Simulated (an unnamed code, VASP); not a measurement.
K2As3: VASP beside the unnamed code

```xyz
5
Lattice="4.6178 0.0000 0.0000 -2.3089 3.9991 0.0000 0.0000 0.0000 7.1845" Properties=species:S:1:pos:R:3 pbc="T T T"
K     0.0000    2.6661    1.7602
K     2.3089    1.3330    5.4243
As    0.0000    0.0000    0.0000
As    0.0000    2.6661    4.6340
As    2.3089    1.3330    2.5505
```

Alike in both runs: task single point; functional PBE; k mesh 6 × 6 × 4; occupations gaussian, width 0.1 eV; no spin polarisation.

|  | VASP | unnamed code |
| --- | --- | --- |
| version | VASP 6.6.1 | unnamed code |
| potentials or method | VASP PAW PBE potentials, release 64 (K_sv, As) | scalar-relativistic, plane waves, PAW |
| plane-wave cutoff (eV) | 520 | 420 |
| valence electrons in the cell | 33 | 63 |

```tsv
	VASP	unnamed code	unnamed code less VASP
gap on the k mesh at the Fermi level (eV)	none	none	-
pressure (GPa)	7.0	6.8	-0.19
traceless stress, the component that is largest in VASP (GPa)	-6.29	-6.27	+0.023
rms of the force components (eV/Å)	0.724	0.718	-0.0066
```

Atom by atom the forces differ by 0.007 eV/Å (rms over components). A gap of «none» marks a metal or a gap that the smearing closes. The functional is the same, so the differences come from potentials, cutoffs and numerics. VASP's potentials hold 33 valence electrons a cell and the unnamed code's 63, so a difference there can come from the potentials and not from the codes.

Cost of the runs:

- unnamed code: 7.6 s of wall time on 1 thread of an Arm Neoverse V2, started by `dft run input.yaml --threads 1 --pin off --max-ram 2560MiB --backend cpu --events-out ev --progress --plain --runs-dir out`.

Each run was timed once on a shared host, so it is rough. A time includes anything else that the run computed. The unnamed code was a development build.
